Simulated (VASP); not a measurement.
# Cr (Im-3m) in VASP: further runs

Runs on Cr. Level: LDA. Tasks: relaxation of cell and atoms, single point.

Program: VASP 6.6.1. These are calculated values, not measurements. Logs are shortened: lines on timing, memory, paths and dates and some standing lists are left out, and cuts for length are marked.

## Step 1: The cell of the first run

It takes space group Im-3m (No. 229, cubic). The conventional cell has a = 2.884 Å, b = 2.884 Å, c = 2.884 Å, α = 90.00°, β = 90.00°, γ = 90.00°. Within 3.3 Å of Cr (site symmetry m-3m) lie 14 Cr at 2.50 to 2.88 Å.

## Step 2: Relaxation of cell and atoms, LDA, collinear spin, antiferromagnetic start

INCAR

```
SYSTEM = Cr
PREC = Accurate ; ENCUT = 500
EDIFF = 1E-7 ; ISMEAR = -1
SIGMA = 0.05 ; LREAL = .False.
LASPH = .True. ; NELM = 200
ALGO = Normal ; ISIF = 3
LWAVE = .False. ; LCHARG = .False.
ISPIN = 2 ; MAGMOM = 1.5 -1.5
LORBIT = 11 ; LMAXMIX = 4
IBRION = 2 ; NSW = 80
EDIFFG = -0.01 ; GGA_COMPAT = .False.
NELMIN = 4
```

KPOINTS

```
Automatic mesh
0
Gamma
  11 11 11
  0 0 0
```

POSCAR

```
Cr
1.0
    2.8839000000      0.0000000000      0.0000000000
    0.0000000000      2.8839000000      0.0000000000
    0.0000000000      0.0000000000      2.8839000000
Cr
2
Direct
    0.0000000000      0.0000000000      0.0000000000
    0.5000000000      0.5000000000      0.5000000000
```

Potentials or basis: VASP PAW LDA potentials, release 64 (Cr_pv).

On the command line:

```sh
$ cat potpaw_LDA.64/Cr_pv/POTCAR > POTCAR
$ mpirun -np 1 vasp_std > vasp.out
```

OUTCAR:

```text
SYSTEM = Cr
   PREC = Accurate
   ENCUT = 500
   EDIFF = 1E-7
   ISMEAR = -1
   LREAL = .False.
   LASPH = .True.
   NELM = 200
   ISIF = 3
   ISPIN = 2
   LORBIT = 11
   IBRION = 2
   NSW = 80
   EDIFFG = -0.01
   NELMIN = 4

 ion  position               nearest neighbor table
   1  0.000  0.000  0.000-   2 2.50   2 2.50   2 2.50   2 2.50   2 2.50   2 2.50   2 2.50   2 2.50

   2  0.500  0.500  0.500-   1 2.50   1 2.50   1 2.50   1 2.50   1 2.50   1 2.50   1 2.50   1 2.50

  LATTYP: Found a simple cubic cell.
 ALAT       =     2.8839000000

  Lattice vectors:

 A1 = (   2.8839000000,   0.0000000000,   0.0000000000)
 A2 = (   0.0000000000,   2.8839000000,   0.0000000000)
 A3 = (   0.0000000000,   0.0000000000,   2.8839000000)

Analysis of symmetry for initial positions (statically):
=====================================================================
 Subroutine PRICEL returns following result:

  LATTYP: Found a body centered cubic cell.
 ALAT       =     2.8839000000
[... 12 lines left out ...]
 Subroutine GETGRP returns: Found 48 space group operations
 (whereof 48 operations were pure point group operations)
 out of a pool of 48 trial point group operations.

The static configuration has the point symmetry O_h .

Analysis of symmetry for dynamics (positions and initial velocities):
=====================================================================
 Subroutine PRICEL returns following result:

  LATTYP: Found a body centered cubic cell.
 ALAT       =     2.8839000000
[... 12 lines left out ...]
 Subroutine GETGRP returns: Found 48 space group operations
 (whereof 48 operations were pure point group operations)
 out of a pool of 48 trial point group operations.

The dynamic configuration has the point symmetry O_h .

Analysis of structural, dynamic, and magnetic symmetry:
=====================================================================
 Subroutine PRICEL returns following result:

  LATTYP: Found a body centered cubic cell.
 ALAT       =     2.8839000000
[... 12 lines left out ...]
 Subroutine GETGRP returns: Found 48 space group operations
 (whereof 48 operations were pure point group operations)
 out of a pool of 48 trial point group operations.

The overall configuration has the point symmetry O_h .

 Subroutine INISYM returns: Found 48 space group operations
 (whereof 48 operations are pure point group operations),
 and found     2 'primitive' translations

[... 105 lines left out ...]
   EMIN   =  10.00;   EMAX   =-10.00  energy-range for DOS
   EFERMI =   0.00;   METHOD = LEGACY
   ISMEAR =    -1;   SIGMA  =   0.05  broadening in eV -4-tet -1-fermi 0-gaus
   EFERMI_NEDOS =   21; number of points for ismear=-14 and -15
   IALGO  =     38    algorithm
   IMIX   =      4    mixing-type and parameters
     AMIX     =   0.40;   BMIX     =  1.00
     AMIX_MAG =   1.60;   BMIX_MAG =  1.00
  volume/ion in A,a.u.               =      11.99        80.93
  Fermi-wavevector in a.u.,A,eV,Ry     =   1.637439  3.094310 36.480015  2.681205
  Thomas-Fermi vector in A             =   2.728578
   LORBIT       =     11    0 simple, 1 ext, 2 COOP (PROOUT), +10 PAW based schemes
   GGA     = CA    functional components
   LHFCALC =     F    Hartree Fock is set to
   AEXX    =    0.0000 exact exchange contribution
   IVDW    =     0    specifies the selected vdW correction
   LEPSILON=     F    determine dielectric tensor
   LRPA    =     F    only Hartree local field effects (RPA)
 conjugate gradient relaxation of ions
 spin polarized calculation
  energy-cutoff  :      500.00
  volume of cell :       23.99
 maximum number of plane-waves:       624
 NGX is ok and might be reduce to    24

--------------------------------------- Ionic step        1  -------------------------------------------

 number of electron      23.9999980 magnetization      -0.0000000

 number of electron      23.9999980 magnetization       0.0000000

 Free energy of the ion-electron system (eV)
  ---------------------------------------------------
  ext. energy  EPLUGINS =         0.00000000
  ---------------------------------------------------
  free energy    TOTEN  =       -21.07344067 eV

  energy without entropy =      -21.06099127  energy(sigma->0) =      -21.06721597

------------------------ aborting loop because EDIFF is reached ----------------------------------------

  FORCE on cell =-STRESS in cart. coord.  units (eV):
  Direction    XX          YY          ZZ          XY          YZ          ZX
  --------------------------------------------------------------------------------------
  -------------------------------------------------------------------------------------
  Total       -3.6976525     -3.6976525     -3.6976525     -0.0000000      0.0000000      0.0000000
  in kB     -246.9995043   -246.9995043   -246.9995043     -0.0000000      0.0000000      0.0000000
  external PRESSURE =    -246.9995043 kB  Pullay stress =       0.0000000 kB
[... 215 lines left out ...]
 number of electron      24.0000018 magnetization       0.0000000

 number of electron      24.0000018 magnetization      -0.0000000

 Free energy of the ion-electron system (eV)
  ---------------------------------------------------
  ext. energy  EPLUGINS =         0.00000000
  ---------------------------------------------------
  free energy    TOTEN  =       -21.26656054 eV

  energy without entropy =      -21.25494607  energy(sigma->0) =      -21.26075330

 E-fermi :  11.7033     XC(G=0): -14.3756

 val. band max:       11.6951180890   @ k =   0.1818   0.1818   0.0909
 cond. band min:      11.7086880724   @ k =   0.2727   0.0000   0.0000
 fundamental gap:      0.0135699834
 Fermi energy:        11.7033139057

 spin component 1

 k-point     1 :       0.0000    0.0000    0.0000
  band No.  band energies     occupation
      1     -31.3050      1.00000
      2     -31.3050      1.00000
      3     -31.3050      1.00000
      4     -30.5241      1.00000
      5     -30.5241      1.00000
      6     -30.5241      1.00000
[... 435 lines left out ...]
      5     -30.6576      1.00000
      6     -30.5864      1.00000
[... 8 lines left out ...]
     15      12.8659      0.00000
     16      13.2332      0.00000

 [... further k-points ...]

 spin component 2

 k-point     1 :       0.0000    0.0000    0.0000
  band No.  band energies     occupation
      1     -31.3050      1.00000
      2     -31.3050      1.00000
      3     -31.3050      1.00000
      4     -30.5241      1.00000
      5     -30.5241      1.00000
      6     -30.5241      1.00000
[... 476 lines left out ...]
  FREE ENERGIE OF THE ION-ELECTRON SYSTEM (eV)
  ---------------------------------------------------
  free  energy   TOTEN  =       -21.2665605355 eV

  energy  without entropy=      -21.2549460673  energy(sigma->0) =      -21.26075330

 reached required accuracy - stopping structural energy minimisation

 total charge

# of ion       s       p       d       tot
------------------------------------------
    1        0.449   6.441   4.314  11.204
    2        0.449   6.441   4.314  11.204
--------------------------------------------------
tot          0.898  12.882   8.628  22.407

 magnetization (x)

# of ion       s       p       d       tot
------------------------------------------
    1       -0.000   0.000  -0.000  -0.000
    2        0.000  -0.000   0.000   0.000
--------------------------------------------------
tot          0.000   0.000   0.000   0.000
```

OSZICAR:

```text
N       E                     dE             d eps       ncg     rms          rms(c)
DAV:   1     0.226277088355E+03    0.22628E+03   -0.14000E+04  3584   0.178E+03
DAV:   2    -0.156234486947E+02   -0.24190E+03   -0.24031E+03  3712   0.496E+02
[... 94 lines left out ...]
       N       E                     dE             d eps       ncg     rms          rms(c)
DAV:   1    -0.212675518666E+02   -0.10459E-02   -0.22653E-02  3696   0.231E+00    0.253E-01
DAV:   2    -0.212665914239E+02    0.96044E-03   -0.61686E-03  3776   0.909E-01    0.415E-02
DAV:   3    -0.212665708389E+02    0.20585E-04   -0.51390E-05  3680   0.914E-02    0.250E-02
DAV:   4    -0.212665607724E+02    0.10067E-04   -0.15981E-05  3712   0.481E-02    0.429E-03
DAV:   5    -0.212665605873E+02    0.18508E-06   -0.32033E-06  3920   0.222E-02    0.254E-03
DAV:   6    -0.212665605355E+02    0.51852E-07   -0.59294E-07  3904   0.828E-03
   7 F= -.21266561E+02 E0= -.21260753E+02  d E =-.140107E-04  mag=     0.0000
```

CONTCAR:

```text
Cr
   1.00000000000000
     2.7888588610420944    0.0000000000000000    0.0000000000000000
     0.0000000000000000    2.7888588610420944    0.0000000000000000
     0.0000000000000000    0.0000000000000000    2.7888588610420944
  Cr
     2
Direct
     0.0000000000000000    0.0000000000000000    0.0000000000000000
     0.5000000000000000    0.5000000000000000    0.5000000000000000

  0.00000000E+00  0.00000000E+00  0.00000000E+00
  0.00000000E+00  0.00000000E+00  0.00000000E+00
```

It took 5.8 min on 1 thread of Intel Xeon 8259CL, shared host; peak memory 0.16 GiB.

What came out:

| Property | Result |
| --- | --- |
| Free energy | -21.2666 eV |
| Relaxed volume | 10.85 Å³/atom |
| Relaxed cell | a = 2.789 Å, b = 2.789 Å, c = 2.789 Å, α = 90.00°, β = 90.00°, γ = 90.00° |
| Space group after relaxing (to 0.1 Å) | Im-3m (No. 229) |
| Energy gained by relaxing | 96.6 meV/atom |
| Ionic steps | 7 |
| Pressure after relaxing | 0.0 GPa |
| Band gap on the k mesh | zero (filled and empty bands overlap) |
| Net moment | 0.00 μB per cell |
| Valence electrons inside the program's atomic spheres | Cr 11.20 |

Step by step:
| step | energy change (eV) | largest force (eV/Å) | pressure (GPa) | volume (Å³) |
| --- | --- | --- | --- | --- |
| 1 | 0.0000 | 0.0000 | -24.70 | 23.99 |
| 2 | 0.5646 | 0.0000 | 79.31 | 18.12 |
| 3 | -0.1924 | 0.0000 | -1.72 | 21.82 |
| 4 | -0.1931 | 0.0000 | -0.39 | 21.72 |
| 5 | -0.1931 | 0.0000 | 0.29 | 21.67 |
| 6 | -0.1931 | 0.0000 | -0.48 | 21.73 |
| 7 | -0.1931 | 0.0000 | 0.02 | 21.69 |

Final structure:
```xyz
2
Lattice="2.7889 0.0000 0.0000 0.0000 2.7889 0.0000 0.0000 0.0000 2.7889" Properties=species:S:1:pos:R:3 pbc="T T T"
Cr    0.0000    0.0000    0.0000
Cr    1.3944    1.3944    1.3944
```

Caveat: the moments typed at the start vanished in this run.

## Step 3: Single point, LDA, collinear spin, antiferromagnetic start

This run uses another cell than the first one, of 10.84 Å³/atom.

INCAR

```
PREC = Accurate
ENCUT = 500
EDIFF = 1E-6
ISMEAR = -1
SIGMA = 0.05
LREAL = F
LASPH = T
NELM = 200
ALGO = Normal
ISIF = 2
LWAVE = F
LCHARG = F
ISPIN = 2
MAGMOM = 1.5 -1.5
LORBIT = 11
LMAXMIX = 4
GGA = CA
NBANDS = 23
GGA_COMPAT = F
```

KPOINTS

```
regular mesh
0
Gamma
  18 18 18
```

POSCAR

```
Cr
1.0
    2.7886339373      0.0000000000      0.0000000000
    0.0000000000      2.7886339373      0.0000000000
    0.0000000000      0.0000000000      2.7886339373
Cr
2
Direct
    0.0000000000      0.0000000000      0.0000000000
    0.5000000000      0.5000000000      0.5000000000
```

Potentials or basis: VASP PAW LDA potentials, release 64 (Cr_pv).

On the command line:

```sh
$ cat potpaw_LDA.64/Cr_pv/POTCAR > POTCAR
$ mpirun -np 1 vasp_std > vasp.out
```

It took 3.6 min on 1 thread of Intel Xeon 8259CL, shared host; peak memory 0.23 GiB.

The run converged. Its results:

```
Free energy                                           : -21.2632 eV
Pressure                                              : -0.2 GPa
Band gap on the k mesh                                : zero (filled and empty bands overlap)
Net moment                                            : 0.00 μB per cell
Valence electrons inside the program's atomic spheres : Cr 11.21
```

Levels at points of the mesh, in eV from the Fermi level:
Spin up:
```csv
k point,band 9,band 10,band 11,band 12,band 13,band 14,band 15,band 16
"(0.00, 0.00, 0.00)",-4.78,-1.03,-1.03,-1.03,1.15,1.15,2.68,2.68
"(0.50, 0.00, 0.00)",-2.09,-2.09,-0.46,-0.46,-0.46,-0.46,0.71,0.71
"(0.50, 0.50, 0.00)",-2.72,-2.72,1.19,1.19,1.36,1.36,1.53,1.53
"(0.50, 0.50, 0.50)",-2.49,-2.49,-2.49,-2.49,1.60,1.60,1.60,1.60
```
Spin down:
```csv
k point,band 8,band 9,band 10,band 11,band 12,band 13,band 14,band 15,band 16,band 17
"(0.00, 0.00, 0.00)",-4.78,-4.78,-1.03,-1.03,-1.03,1.15,1.15,2.68,2.68,2.68
"(0.50, 0.00, 0.00)",-4.05,-2.09,-2.09,-0.46,-0.46,-0.46,-0.46,0.71,0.71,2.76
"(0.50, 0.50, 0.00)",-4.79,-2.72,-2.72,1.19,1.19,1.36,1.36,1.53,1.53,3.11
"(0.50, 0.50, 0.50)",-2.49,-2.49,-2.49,-2.49,-2.49,1.60,1.60,1.60,1.60,5.36
```

Caveat: an empty level that is flat over the whole mesh can mark a ghost state of the potentials, or a narrow d or f band; the moments typed at the start vanished in this run.

## Step 4: Single point, LDA, non-collinear spin, zero start, spin-orbit coupling

INCAR

```
  PREC = Accurate
  ENCUT = 500
  EDIFF = 1E-6
  ISMEAR = -1
  SIGMA = 0.1
  LREAL = F
  LASPH = T
  NELM = 200
  ALGO = Normal
  ISIF = 2
  LWAVE = F
  LCHARG = F
  LNONCOLLINEAR = T
  MAGMOM = 0 0 0
  LORBIT = 11
  LSORBIT = T
  GGA_COMPAT = F
  LORBMOM = T
  LMAXMIX = 4
  NBANDS = 23
```

KPOINTS

```
Automatic mesh
0
Gamma
  16 16 16
```

POSCAR

```
Cr
1.0
   -1.3942485073      1.3942485073      1.3942485073
    1.3942485073     -1.3942485073      1.3942485073
    1.3942485073      1.3942485073     -1.3942485073
Cr
1
Direct
    0.0000000000      0.0000000000      0.0000000000
```

On the command line:

```sh
$ cat potpaw_LDA.64/Cr_pv/POTCAR > POTCAR
$ mpirun -np 1 vasp_ncl > vasp.out
```

Run time: 56 s. Hardware: 1 thread of Intel Xeon 8481C, shared host; peak memory 0.17 GiB.

The run converged. Its results:

```
Free energy                                           : -10.6531 eV
Pressure                                              : 0.0 GPa
Net moment                                            : 0.00 μB per cell
Valence electrons inside the program's atomic spheres : Cr 11.21
```

Moments on the atoms (μB; x, y, z):
```
Cr  0.00 0.00 0.00
```
